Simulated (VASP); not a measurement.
Write the native input for VASP 6.6.1 that does the following.

- Task: single point
- Functional: PBE
- Potentials or basis: VASP PAW PBE potentials, release 64 (C, F)
- Cutoff: 520 eV
- k mesh: 2 × 2 × 1
- Occupations: gaussian, width 0.05 eV
- Spin: collinear spin, zero start
- Starting moments: [0.0, 0.0, 0.0, 0.0, 0.0, 0.0, 0.0, 0.0, 0.0, 0.0, 0.0, 0.0, 0.0, 0.0, 0.0, 0.0, 0.0, 0.0, 0.0] μB
- Dipole correction: no
- Further INCAR settings: ALGO = Normal; EDIFF = 1e-06; NBANDS = 58; NELMDL = -8

The structure of C18F lies in POSCAR:

```
C18F
1.0
    7.3980000000      0.0000000000      0.0000000000
   -3.6990000000      6.4068560000      0.0000000000
    0.0000000000      0.0000000000     13.0000000000
C F
18 1
Direct
    0.0042688833      0.0035296564      0.0687380000
    0.2269219784      0.1152573119      0.0720936154
    0.0042633333      0.3366304784      0.0687483077
    0.2269197766      0.4475575852      0.0720859231
    0.0047970775      0.6703521977      0.0731842308
    0.2265700448      0.7812390352      0.0727347692
    0.3374500706      0.0030099006      0.0732127692
    0.5602086174      0.1152493516      0.0720816154
    0.3357435081      0.3358108876      0.0774056923
    0.5598997626      0.4479136100      0.1025264615
    0.3374503913      0.6703465787      0.0732021538
    0.5602140179      0.7808730210      0.0720771538
    0.6711356776      0.0035176380      0.0687511538
    0.8932232102      0.1145591535      0.0684054615
    0.6719660593      0.3358147897      0.0773755385
    0.8925420223      0.4475674184      0.0720666923
    0.6719818022      0.6720584948      0.0773680000
    0.8925585250      0.7808905023      0.0720576923
    0.5600472075      0.4480362911      0.2235775385
```

These files were run (other wordings do the same):

INCAR

```
SYSTEM = C18F
PREC = Accurate
ENCUT = 520
EDIFF = 1E-6
ISMEAR = 0
SIGMA = 0.05
LREAL = .False.
LASPH = .True.
NELM = 200
ALGO = Normal
ISIF = 2
LWAVE = .False.
LCHARG = .False.
ISPIN = 2
MAGMOM = 0 0 0 0 0 0 0 0 0 0 0 0 0 0 0 0 0 0 0
LORBIT = 11
GGA = PE
NBANDS = 58
GGA_COMPAT = .False.
NELMDL = -8
```

KPOINTS

```
regular mesh
0
Gamma
  2 2 1
  0 0 0
```

Potentials or basis: VASP PAW PBE potentials, release 64 (C, F).

Launch:

```sh
$ cat potpaw_PBE.64/C/POTCAR potpaw_PBE.64/F/POTCAR > POTCAR
$ mpirun -np 1 vasp_std > vasp.out
```

It gave:

```yaml
Largest_force: 0.118 eV/Å
Net_moment: 0.00 μB per cell
Valence_electrons_inside_the_program's_atomic_spheres: C 2.64, 2.65, 2.51 (each value once); F 6.04
```

Caveat: the k points lie up to 0.49 Å⁻¹ apart; there is no dipole correction, which matters where the two faces differ; no moment was typed at the start, so none could form.

It took 18 min on 1 thread of Intel Xeon 8259CL (shared host), peak memory 0.95 GiB.
